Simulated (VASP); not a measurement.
Input of a VASP 6.6.1 run:

The input INCAR:

```
SYSTEM = GaCuC4N4
ALGO = Normal
EDIFF = 1E-6
ENCUT = 520
GGA = PE
ISIF = 2
ISMEAR = 0
LASPH = .TRUE.
LCHARG = .TRUE.
LELF = .TRUE.
LREAL = .FALSE.
LVHAR = .TRUE.
LWAVE = .FALSE.
NBANDS = 41
NELM = 100
PREC = Accurate
SIGMA = 0.1
```

Contents of KPOINTS:

```
k-points
0
G
  2 2 2
  0 0 0
```

The input POSCAR:

```
GaCuC4N4
1.0
    5.8639048410      0.0000000000      0.0000000000
    0.0000000000      5.8639048410      0.0000000000
    0.0000000000      0.0000000000      5.8639048410
Ga Cu C N
1 1 4 4
Direct
    0.0000000000      0.0000000000      0.0000000000
    0.5000000000      0.5000000000      0.5000000000
    0.1936930973      0.1936930973      0.1936930973
    0.1936930973      0.8063069027      0.8063069027
    0.8063069027      0.1936930973      0.8063069027
    0.8063069027      0.8063069027      0.1936930973
    0.3081807256      0.3081807256      0.3081807256
    0.3081807256      0.6918192744      0.6918192744
    0.6918192744      0.3081807256      0.6918192744
    0.6918192744      0.6918192744      0.3081807256
```

Potentials or basis: VASP PAW PBE potentials, release 64 (Ga_d, Cu, C, N).

The run is started by

```bash
$ cat potpaw_PBE.64/Ga_d/POTCAR potpaw_PBE.64/Cu/POTCAR potpaw_PBE.64/C/POTCAR potpaw_PBE.64/N/POTCAR > POTCAR
$ mpirun -np 1 vasp_std > vasp.out
```

Q: What does it give for the largest force?

A: 0.419 eV/Å.

Q: What does it give for the pressure?

A: 0.4 GPa.

Q: What does it give for the band gap on the k mesh?

A: 3.21 eV (least direct gap 3.23 eV).

Forces on the atoms (eV/Å):
```
Ga   0.000  0.000  0.000
Cu   0.000  0.000  0.000
C   -0.242 -0.242 -0.242
C   -0.242  0.242  0.242
C    0.242 -0.242  0.242
C    0.242  0.242 -0.242
N    0.220  0.220  0.220
N    0.220 -0.220 -0.220
N   -0.220  0.220 -0.220
N   -0.220 -0.220  0.220
```

Caveat: the k points lie up to 0.54 Å⁻¹ apart. A k mesh can miss the band edges.

Time and hardware: the PBE single point behind this (10 atoms in its input) took 1.7 min of wall time on one MPI rank of virtual AMD Turin. The host was shared, so the time is rough.
